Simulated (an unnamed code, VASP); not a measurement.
## Two plane-wave programs on Be2As

```
CELL_PARAMETERS angstrom
1.77750 1.02624 2.92455
-1.77750 1.02624 2.92455
0.00000 -2.05248 2.92455
ATOMIC_POSITIONS crystal
Be 0.24876 0.24876 0.24876
Be 0.75124 0.75124 0.75124
As 0.00000 0.00000 0.00000
```

Alike in both runs: task relaxation of cell and atoms; functional PBE; k mesh 6 × 6 × 6; occupations gaussian, width 0.1 eV; no spin polarisation.

|  | VASP | unnamed code |
| --- | --- | --- |
| version | VASP 6.6.1 | unnamed code |
| potentials or method | VASP PAW PBE potentials, release 64 (Be, As), cutoff 600 eV | scalar-relativistic, plane waves, PAW |
| valence electrons in the cell | 9 | 19 |

```csv
,VASP,unnamed code,unnamed code less VASP
"gap on the k mesh at the Fermi level, each at its own relaxed structure (eV)",none,none,-
relaxed volume (Å³/atom),13.27,13.13,-0.143
relaxed length of the cell vector where the two differ most in proportion (Å),4.116,4.106,-0.0102
```

A gap of «none» marks a metal or a gap that the smearing closes. VASP's potentials hold 9 valence electrons a cell and the unnamed code's 19, so a difference there can come from the potentials and not from the codes.

The k mesh is coarse, so the values compare programs but aren't converged. Noted on VASP's run: the volume moved by over 15 %.

Cost of the runs:

|  | VASP | unnamed code |
| --- | --- | --- |
| wall time | not given | 16 s |
| run on | 1 core | 1 thread |
| processor | virtual AMD Turin | Arm Neoverse V1 |
| launch command | `mpirun -np 1 vasp_std > vasp.out` | `dft run input.yaml --threads 1 --pin off --max-ram 2048MiB --backend cpu --events-out ev --progress --plain --runs-dir out` |

Each run was timed once on a host shared with other jobs, which can slow it. The unnamed code's time covers its whole relaxation, of 13 steps. The unnamed code was a development build.
